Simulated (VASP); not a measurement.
# NdZrS2 (P-6m2) in VASP: further runs

Runs on NdZrS2. Level: PBE. Tasks: single point.

Everything below comes from runs of VASP 6.6.1. Logs are shortened: lines on timing, memory, paths and dates and some standing lists are left out, and cuts for length are marked.

**1. The cell of the first run**

Symmetry: P-6m2, No. 187, hexagonal system. The conventional cell has a = 3.449 Å, b = 3.449 Å, c = 7.111 Å, α = 90.00°, β = 90.00°, γ = 120.00°. Within 3.7 Å of Nd (site symmetry -6m2) lie 6 S at 2.79 Å and 6 Nd at 3.45 Å and 2 Zr at 3.56 Å. Within 3.6 Å of Zr (site symmetry -6m2) lie 6 S at 2.56 Å and 6 Zr at 3.45 Å and 2 Nd at 3.56 Å. S (site symmetry 3m) has 3 Zr at 2.56 Å and 3 Nd at 2.79 Å and 7 S at 3.21 to 3.45 Å within 3.5 Å.

**2. Single point, PBE (18.31 Å³/atom)**

File INCAR:

```
SYSTEM = NdZrS2
ALGO = Normal
EDIFF = 1E-6
ENCUT = 500
GGA = PE
GGA_COMPAT = .False.
ISIF = 2
ISMEAR = 0
LASPH = .True.
LCHARG = .False.
LMAXMIX = 6
LREAL = .False.
LWAVE = .False.
NBANDS = 26
NELM = 200
PREC = Accurate
SIGMA = 0.1
```

File KPOINTS:

```
k-points
0
Gamma
  12 12 6
  0 0 0
```

File POSCAR:

```
NdZrS2
1.0
    3.4487833929      0.0000000000      0.0000000000
   -1.7243916965      2.9867340304      0.0000000000
    0.0000000000      0.0000000000      7.1109611427
Nd Zr S
1 1 2
Direct
    0.6666666667      0.3333333333      0.5000000000
    0.6666666667      0.3333333333      0.0000000000
    0.3333333333      0.6666666667      0.2257089902
    0.3333333333      0.6666666667      0.7742910098
```

Potentials or basis: VASP PAW PBE potentials, release 64 (Nd_3, Zr_sv, S), 4f in core.

On the command line:

```console
cat potpaw_PBE.64/Nd_3/POTCAR potpaw_PBE.64/Zr_sv/POTCAR potpaw_PBE.64/S/POTCAR > POTCAR
mpirun -np 1 vasp_std > vasp.out
```

OUTCAR:

```text
SYSTEM = NdZrS2
   EDIFF = 1E-6
   ENCUT = 500
   GGA = PE
   ISIF = 2
   ISMEAR = 0
   LASPH = .True.
   LREAL = .False.
   NELM = 200
   PREC = Accurate

 ion  position               nearest neighbor table
   1  0.667  0.333  0.500-   3 2.79   4 2.79   3 2.79   4 2.79   3 2.79   4 2.79   2 3.56   2 3.56

   2  0.667  0.333  0.000-   3 2.56   4 2.56   3 2.56   4 2.56   3 2.56   4 2.56   1 3.56   1 3.56

   3  0.333  0.667  0.226-   2 2.56   2 2.56   2 2.56   1 2.79   1 2.79   1 2.79
   4  0.333  0.667  0.774-   2 2.56   2 2.56   2 2.56   1 2.79   1 2.79   1 2.79

  LATTYP: Found a hexagonal cell.
 ALAT       =     3.4487833929
 C/A-ratio  =     2.0618752565

  Lattice vectors:

 A1 = (   3.4487833929,   0.0000000000,   0.0000000000)
 A2 = (  -1.7243916965,   2.9867340304,   0.0000000000)
 A3 = (   0.0000000000,   0.0000000000,   7.1109611427)

Analysis of symmetry for initial positions (statically):
=====================================================================
 Subroutine PRICEL returns:
 Original cell was already a primitive cell.

 Routine SETGRP: Setting up the symmetry group for a
 hexagonal supercell.

 Subroutine GETGRP returns: Found 12 space group operations
 (whereof 12 operations were pure point group operations)
 out of a pool of 24 trial point group operations.

The static configuration has the point symmetry D_3h.

Analysis of symmetry for dynamics (positions and initial velocities):
=====================================================================
 Subroutine PRICEL returns:
 Original cell was already a primitive cell.

 Routine SETGRP: Setting up the symmetry group for a
 hexagonal supercell.

 Subroutine GETGRP returns: Found 12 space group operations
 (whereof 12 operations were pure point group operations)
 out of a pool of 24 trial point group operations.

The dynamic configuration has the point symmetry D_3h.

 Subroutine INISYM returns: Found 12 space group operations
 (whereof 12 operations are pure point group operations),
 and found     1 'primitive' translations

----------------------------------------------------------------------------------------

                                     Primitive cell

  volume of cell :      73.2472

  direct lattice vectors                    reciprocal lattice vectors
     3.448783393  0.000000000  0.000000000     0.289957323  0.167406938  0.000000000
    -1.724391696  2.986734030  0.000000000     0.000000000  0.334813877  0.000000000
     0.000000000  0.000000000  7.110961143     0.000000000  0.000000000  0.140627966

  length of vectors
     3.448783393  3.448783393  7.110961143     0.334813877  0.334813877  0.140627966

  position of ions in fractional coordinates (direct lattice)
     0.666666667  0.333333333  0.500000000
     0.666666667  0.333333333  0.000000000
     0.333333333  0.666666667  0.225708990
     0.333333333  0.666666667  0.774291010

  ion indices of the primitive-cell ions
   primitive index   ion index
                 1           1
                 2           2
                 3           3
                 4           4

----------------------------------------------------------------------------------------

 KPOINTS: k-points

Automatic generation of k-mesh.
 Grid dimensions read from file:
 generate k-points for:   12   12    6

 Generating k-lattice:

  Cartesian coordinates                     Fractional coordinates (reciprocal lattice)
     0.024163110  0.013950578  0.000000000     0.083333333  0.000000000  0.000000000
     0.000000000  0.027901156  0.000000000     0.000000000  0.083333333  0.000000000
     0.000000000  0.000000000  0.023437994     0.000000000  0.000000000  0.166666667

  Length of vectors
     0.027901156  0.027901156  0.023437994

  Shift w.r.t. Gamma in fractional coordinates (k-lattice)
     0.000000000  0.000000000  0.000000000

 Subroutine IBZKPT returns following result:
 ===========================================

 Found     76 irreducible k-points:

 Following reciprocal coordinates:
            Coordinates               Weight
  0.000000  0.000000  0.000000      1.000000
  0.083333 -0.000000  0.000000      6.000000
  0.166667 -0.000000  0.000000      6.000000
  0.250000  0.000000  0.000000      6.000000
  0.333333 -0.000000  0.000000      6.000000
  0.416667 -0.000000  0.000000      6.000000
[... 16 lines left out ...]
  0.250000  0.000000  0.166667     12.000000
  0.333333 -0.000000  0.166667     12.000000
 [... further k-points ...]
   k-points           NKPTS =     76   k-points in BZ     NKDIM =     76   number of bands    NBANDS=     26
   number of dos      NEDOS =    301   number of ions     NIONS =      4
   total plane-waves  NPLWV =  42336
   dimension x,y,z NGX =    28 NGY =   28 NGZ =   54
   dimension x,y,z NGXF=    56 NGYF=   56 NGZF=  108
   ions per type =               1   1   2
   NGX,Y,Z   is equivalent  to a cutoff of  13.50, 13.50, 12.62 a.u.
   NGXF,Y,Z  is equivalent  to a cutoff of  26.99, 26.99, 25.25 a.u.
 SYSTEM =  NdZrS2
   PREC   = accura    normal or accurate (medium, high low for compatibility)
   ISTART =      0    job   : 0-new  1-cont  2-samecut
   ICHARG =      2    charge: 1-file 2-atom 10-const
   ISPIN  =      1    spin polarized calculation?
   LNONCOLLINEAR =      F non collinear calculations
   LSORBIT =      F    spin-orbit coupling
   LASPH  =      T    aspherical Exc in radial PAW
   ENCUT  =  500.0 eV  36.75 Ry    6.06 a.u.   6.29  6.29 12.96*2*pi/ulx,y,z
   NELM   =    200;   NELMIN=  2; NELMDL= -5     # of ELM steps
   EDIFF  = 0.1E-05   stopping-criterion for ELM
   LREAL  =      F    real-space projection
[... 7 lines left out ...]
   TEBEG  =    0.0;   TEEND  =   0.0 temperature during run
   PSTRESS=    0.0 pullay stress
   NELECT =      35.0000    total number of electrons
   NUPDOWN=      -1.0000    fix difference up-down
   EMIN   =  10.00;   EMAX   =-10.00  energy-range for DOS
   EFERMI =   0.00;   METHOD = LEGACY
   ISMEAR =     0;   SIGMA  =   0.10  broadening in eV -4-tet -1-fermi 0-gaus
   EFERMI_NEDOS =   21; number of points for ismear=-14 and -15
   IALGO  =     38    algorithm
   IMIX   =      4    mixing-type and parameters
     AMIX     =   0.40;   BMIX     =  1.00
     AMIX_MAG =   1.60;   BMIX_MAG =  1.00
  volume/ion in A,a.u.               =      18.31       123.57
  Fermi-wavevector in a.u.,A,eV,Ry     =   1.279874  2.418611 22.287401  1.638078
  Thomas-Fermi vector in A             =   2.412334
   LORBIT       =      0    0 simple, 1 ext, 2 COOP (PROOUT), +10 PAW based schemes
   GGA     = PE    functional components
   LHFCALC =     F    Hartree Fock is set to
   AEXX    =    0.0000 exact exchange contribution
   IVDW    =     0    specifies the selected vdW correction
   LEPSILON=     F    determine dielectric tensor
   LRPA    =     F    only Hartree local field effects (RPA)
 non-spin polarized calculation
 Gauss-broadening in eV      SIGMA  =   0.10
  energy-cutoff  :      500.00
  volume of cell :       73.25
 maximum number of plane-waves:      1885
 NGX is ok and might be reduce to    28
   NGX = 13   NGY = 13   NGZ = 25

 number of electron      35.0000000 magnetization

 Free energy of the ion-electron system (eV)
  ---------------------------------------------------
  ext. energy  EPLUGINS =         0.00000000
  ---------------------------------------------------
  free energy    TOTEN  =       -27.75619490 eV

  energy without entropy =      -27.74322212  energy(sigma->0) =      -27.74970851

 E-fermi :   8.6988     XC(G=0): -11.3868

 val. band max:        8.6893848374   @ k =   0.4167  -0.0000   0.0000
 cond. band min:       8.7051177293   @ k =   0.3333   0.3333   0.5000
 fundamental gap:      0.0157328919
 Fermi energy:         8.6987542688

 k-point     1 :       0.0000    0.0000    0.0000
  band No.  band energies     occupation
      1     -40.2275      2.00000
      2     -28.9660      2.00000
      3     -18.5054      2.00000
      4     -18.1399      2.00000
      5     -18.1399      2.00000
      6     -10.8028      2.00000
[... 18 lines left out ...]
     25      12.1419      0.00000
     26      12.7046      0.00000

 k-point     2 :       0.0833   -0.0000    0.0000
  band No.  band energies     occupation
      1     -40.2245      2.00000
      2     -28.9535      2.00000
      3     -18.4970      2.00000
      4     -18.1739      2.00000
      5     -18.1470      2.00000
      6     -10.7675      2.00000
[... 18 lines left out ...]
     25      12.1504      0.00000
     26      12.7391      0.00000

 k-point     3 :       0.1667   -0.0000    0.0000
  band No.  band energies     occupation
      1     -40.2165      2.00000
      2     -28.9191      2.00000
      3     -18.4739      2.00000
      4     -18.2657      2.00000
      5     -18.1663      2.00000
      6     -10.6682      2.00000
[... 18 lines left out ...]
     25      12.8970      0.00000
     26      12.8979      0.00000

 k-point     4 :       0.2500    0.0000    0.0000
  band No.  band energies     occupation
      1     -40.2056      2.00000
      2     -28.8717      2.00000
      3     -18.4422      2.00000
      4     -18.3881      2.00000
      5     -18.1926      2.00000
      6     -10.5246      2.00000
[... 18 lines left out ...]
     25      13.0030      0.00000
     26      13.5731      0.00000
[... 496 lines left out ...]
      1     -40.2165      2.00000
      2     -28.9192      2.00000
      3     -18.4725      2.00000
      4     -18.2657      2.00000
      5     -18.1663      2.00000
      6     -10.6839      2.00000
[... 18 lines left out ...]
     25      12.7368      0.00000
     26      13.2990      0.00000

 k-point    23 :       0.2500    0.0000    0.1667
  band No.  band energies     occupation
      1     -40.2056      2.00000
      2     -28.8717      2.00000
      3     -18.4410      2.00000
      4     -18.3881      2.00000
      5     -18.1926      2.00000
      6     -10.5367      2.00000
[... 18 lines left out ...]
     25      13.0022      0.00000
     26      13.7369      0.00000

 k-point    24 :       0.3333   -0.0000    0.1667
  band No.  band energies     occupation
      1     -40.1946      2.00000
      2     -28.8236      2.00000
      3     -18.5073      2.00000
      4     -18.4092      2.00000
      5     -18.2187      2.00000
      6     -10.8404      2.00000
[... 18 lines left out ...]
     25      13.5657      0.00000
     26      14.5105      0.00000

 [... further k-points ...]
[... 5 lines left out ...]
  --------------------------------------------------------------------------------------
  -------------------------------------------------------------------------------------
  Total        7.6274899      7.6274899      7.7086689     -0.0000000      0.0000000      0.0000000
  in kB      166.8404874    166.8404874    168.6161627     -0.0000000      0.0000000      0.0000000
  external PRESSURE =     167.4323792 kB  Pullay stress =       0.0000000 kB

 VOLUME and BASIS-vectors are now :
 -----------------------------------------------------------------------------
  energy-cutoff  :      500.00
  volume of cell :       73.25
      direct lattice vectors                 reciprocal lattice vectors
     3.448783393  0.000000000  0.000000000     0.289957323  0.167406938  0.000000000
    -1.724391696  2.986734030  0.000000000     0.000000000  0.334813877  0.000000000
     0.000000000  0.000000000  7.110961143     0.000000000  0.000000000  0.140627966

 POSITION                                       TOTAL-FORCE (eV/Angst)
 -----------------------------------------------------------------------------------
      1.72439      0.99558      3.55548        -0.000000      0.000000      0.000000
      1.72439      0.99558      0.00000        -0.000000      0.000000      0.000000
     -0.00000      1.99116      1.60501         0.000000     -0.000000      0.001373
     -0.00000      1.99116      5.50595         0.000000     -0.000000     -0.001373
 -----------------------------------------------------------------------------------
    total drift:                               -0.000000      0.000000      0.000000

  FREE ENERGIE OF THE ION-ELECTRON SYSTEM (eV)
  ---------------------------------------------------
  free  energy   TOTEN  =       -27.7561949010 eV

  energy  without entropy=      -27.7432221231  energy(sigma->0) =      -27.74970851
```

Wall time 97 s (1 thread of AMD EPYC 9R45 (Zen 5), shared host); peak memory 0.26 GiB.

Results:

| Quantity | Value |
| --- | --- |
| Free energy | -27.7562 eV |
| Pressure | 16.7 GPa |
| Band gap on the k mesh | zero (an odd number of electrons rules out a gap without spin polarisation) |

Levels at points of the mesh, in eV from the Fermi level:
| k point | band 16 | band 17 | band 18 | band 19 | band 20 | band 21 |
| --- | --- | --- | --- | --- | --- | --- |
| (0.00, 0.00, 0.00) | -2.68 | -2.24 | 0.69 | 0.69 | 2.22 | 2.29 |
| (0.50, 0.00, 0.00) | -2.89 | -1.91 | 0.18 | 2.34 | 3.38 | 3.61 |
| (0.00, 0.00, 0.50) | -3.01 | -0.02 | 0.28 | 0.97 | 0.97 | 1.29 |
| (0.50, 0.00, 0.50) | -3.62 | -0.78 | -0.39 | 2.07 | 2.33 | 3.16 |

Caveat: the cell stands under pressure; spin-orbit coupling is left out, which moves the levels of the heavy elements; the 4f electrons are frozen in the core, so they carry no moment and show no levels; an odd number of electrons without spin polarisation forces a metal; a magnetic or distorted state may lie lower; the run has no spin polarisation. Spin polarisation is off, so any magnetic state and its effect on volume and gap are missing.

**3. Single point, PBE (18.94 Å³/atom)**

This run uses another cell than the first one, of 18.94 Å³/atom.

File INCAR:

```
  PREC = Accurate
  ENCUT = 500
  EDIFF = 1E-6
  ISMEAR = 0
  SIGMA = 0.1
  LREAL = False
  LASPH = True
  NELM = 200
  ALGO = Normal
  ISIF = 2
  LWAVE = False
  LCHARG = False
  GGA = PE
  NBANDS = 26
  GGA_COMPAT = False
  LMAXMIX = 6
```

File KPOINTS:

```
Automatic mesh
0
Gamma
  12 12 6
```

File POSCAR:

```
NdZrS2
1.0
    3.4954584913      0.0000000000      0.0000000000
   -1.7477292457      3.0271558514      0.0000000000
    0.0000000000      0.0000000000      7.1583110246
Nd Zr S
1 1 2
Direct
    0.6666666667      0.3333333333      0.5000000000
    0.6666666667      0.3333333333      0.0000000000
    0.3333333333      0.6666666667      0.2250835180
    0.3333333333      0.6666666667      0.7749164820
```

Potentials or basis: VASP PAW PBE potentials, release 64 (Nd_3, Zr_sv, S), 4f in core.

On the command line:

```console
cat potpaw_PBE.64/Nd_3/POTCAR potpaw_PBE.64/Zr_sv/POTCAR potpaw_PBE.64/S/POTCAR > POTCAR
mpirun -np 1 vasp_std > vasp.out
```

It took 98 s on 1 thread of AMD EPYC 9R45 (Zen 5), shared host; peak memory 0.26 GiB.

It converged, with:

```
Free energy            : -27.9764 eV
Pressure               : 11.6 GPa
Band gap on the k mesh : zero (an odd number of electrons rules out a gap without spin polarisation)
```

Stress tensor (GPa, compression positive):
```
11.51  0.00  0.00
 0.00 11.51  0.00
 0.00  0.00 11.65
```

Levels at points of the mesh, in eV from the Fermi level:
| k point | band 16 | band 17 | band 18 | band 19 | band 20 | band 21 |
| --- | --- | --- | --- | --- | --- | --- |
| (0.00, 0.00, 0.00) | -2.69 | -2.14 | 0.69 | 0.69 | 2.13 | 2.21 |
| (0.50, 0.00, 0.00) | -2.93 | -1.81 | 0.14 | 2.30 | 3.25 | 3.42 |
| (0.00, 0.00, 0.50) | -3.02 | 0.02 | 0.31 | 0.96 | 0.96 | 1.26 |
| (0.50, 0.00, 0.50) | -3.61 | -0.74 | -0.36 | 2.04 | 2.26 | 3.01 |

Caveat: the cell stands under pressure; spin-orbit coupling is left out, which moves the levels of the heavy elements; the 4f electrons are frozen in the core, so they carry no moment and show no levels; an odd number of electrons without spin polarisation forces a metal; a magnetic or distorted state may lie lower; the run has no spin polarisation. With open d or f shells a metallic result of PBE can be an artefact of self-interaction; +U or a hybrid may open a gap.

**4. Single point, PBE (19.56 Å³/atom)**

This run uses another cell than the first one, of 19.56 Å³/atom.

File INCAR:

```
SYSTEM = NdZrS2
PREC = Accurate
ENCUT = 500
EDIFF = 1E-6
ISMEAR = 0
SIGMA = 0.1
LREAL = .False.
LASPH = .True.
NELM = 200
ALGO = Normal
ISIF = 2
LWAVE = .False.
LCHARG = .False.
GGA = PE
NBANDS = 26
GGA_COMPAT = .False.
LMAXMIX = 6
```

File KPOINTS:

```
regular mesh
0
Gamma
  12 12 6
  0 0 0
```

File POSCAR:

```
NdZrS2
1.0
    3.5404609293      0.0000000000      0.0000000000
   -1.7702304646      3.0661291059      0.0000000000
    0.0000000000      0.0000000000      7.2075176053
Nd Zr S
1 1 2
Direct
    0.6666666667      0.3333333333      0.5000000000
    0.6666666667      0.3333333333      0.0000000000
    0.3333333333      0.6666666667      0.2244296703
    0.3333333333      0.6666666667      0.7755703297
```

On the command line:

```console
cat potpaw_PBE.64/Nd_3/POTCAR potpaw_PBE.64/Zr_sv/POTCAR potpaw_PBE.64/S/POTCAR > POTCAR
mpirun -np 1 vasp_std > vasp.out
```

Wall time 2 min (1 thread of AMD EPYC 9R45 (Zen 5), shared host); peak memory 0.27 GiB.

Results (log left out):

* Free energy: -28.1215 eV
* Pressure: 7.1 GPa
* Band gap on the k mesh: zero (an odd number of electrons rules out a gap without spin polarisation)

Stress tensor (GPa, compression positive):
```
7.07 0.00 0.00
0.00 7.07 0.00
0.00 0.00 7.17
```

Levels at points of the mesh, in eV from the Fermi level:
```csv
k point,band 14,band 15,band 16,band 17,band 18,band 19,band 20,band 21
"(0.00, 0.00, 0.00)",-3.01,-3.01,-2.69,-2.05,0.70,0.70,2.01,2.14
"(0.50, 0.00, 0.00)",-4.34,-4.17,-2.97,-1.71,0.11,2.27,3.13,3.25
"(0.00, 0.00, 0.50)",-3.41,-3.02,-3.02,0.05,0.34,0.94,0.94,1.23
"(0.50, 0.00, 0.50)",-3.92,-3.89,-3.59,-0.69,-0.34,2.00,2.19,2.87
```

Caveat: the cell stands under pressure; spin-orbit coupling is left out, which moves the levels of the heavy elements; the 4f electrons are frozen in the core, so they carry no moment and show no levels; an odd number of electrons without spin polarisation forces a metal; a magnetic or distorted state may lie lower; the run has no spin polarisation. Spin polarisation is off, so any magnetic state and its effect on volume and gap are missing.

**5. The runs side by side**

```csv
cell,gap on the mesh (eV),pressure (GPa)
"a = 3.449, b = 3.449, c = 7.111 Å, angles 90.0, 90.0, 120.0°, 4 atoms, atomic positions A",none,16.7
"a = 3.495, b = 3.495, c = 7.158 Å, angles 90.0, 90.0, 120.0°, 4 atoms, atomic positions B",none,11.6
"a = 3.540, b = 3.540, c = 7.208 Å, angles 90.0, 90.0, 120.0°, 4 atoms, atomic positions C",none,7.1
```

Alike in all rows: task single point; level PBE; potentials or basis VASP PAW PBE potentials, release 64 (Nd_3, Zr_sv, S), 4f in core; no spin polarisation; k mesh 12 × 12 × 6; cutoff (eV) 500; smearing gaussian 0.1 eV.

Caveats: the cell stands under pressure; spin-orbit coupling is left out, which moves the levels of the heavy elements; the 4f electrons are frozen in the core, so they carry no moment and show no levels; an odd number of electrons without spin polarisation forces a metal; a magnetic or distorted state may lie lower; the run has no spin polarisation.

Total energies depend on the potentials used, so only differences within one code and one set of settings carry meaning.

The gap in the log of VASP goes by the Fermi energy; the results here count the filled bands.